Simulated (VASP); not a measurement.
A run of VASP 6.6.1:

File INCAR:

```
ALGO     = Normal         # electronic algorithm
DIPOL    = 0.5 0.5 0.418
EDIFF    = 1E-6           # SCF threshold, eV
ENCUT    = 400            # plane-wave cutoff, eV
GGA      = PS             # functional
GGA_COMPAT= F            
IDIPOL   = 3            
ISIF     = 2              # what is computed and relaxed
ISMEAR   = 0              # smearing method
LASPH    = T              # aspherical terms in the spheres
LCHARG   = T              # write CHGCAR
LDIPOL   = T            
LELF     = T              # ELF
LREAL    = F              # projectors in reciprocal space
LVACPOTAV= T            
LVHAR    = T            
LWAVE    = F              # write WAVECAR
NBANDS   = 20             # bands
NELM     = 120            # most SCF steps
NELMDL   = -8           
PREC     = Accurate       # precision mode
SIGMA    = 0.04           # smearing width, eV
```

The input KPOINTS:

```
k-points
0
Gamma
  12 12 1
```

Contents of POSCAR:

```
Te2Mo
1.0
    3.4506422843      0.0000000000      0.0000000000
   -1.7253211422      2.9883438775      0.0000000000
    0.0000000000      0.0000000000     21.8200000000
Te Mo
2 1
Direct
    0.6666666667      0.3333333333      0.3340005409
    0.6666666667      0.3333333333      0.5015833313
    0.3333333333      0.6666666667      0.4177603933
```

Potentials or basis: VASP PAW PBE potentials, release 64 (Te, Mo_sv).

Run with:

```bash
$ cat potpaw_PBE.64/Te/POTCAR potpaw_PBE.64/Mo_sv/POTCAR > POTCAR
$ mpirun -np 1 vasp_std > vasp.out
```

Hardware: 1 thread of Intel(R) Xeon(R) Platinum 8559C (Emerald Rapids) (shared host).

Q: Estimate the wall time of this run.

A: Run time: 53 s on 1 thread of Intel(R) Xeon(R) Platinum 8559C (Emerald Rapids), with other jobs on the host, peak memory 0.28 GiB. Counts: scf iterations 25, k points 19.
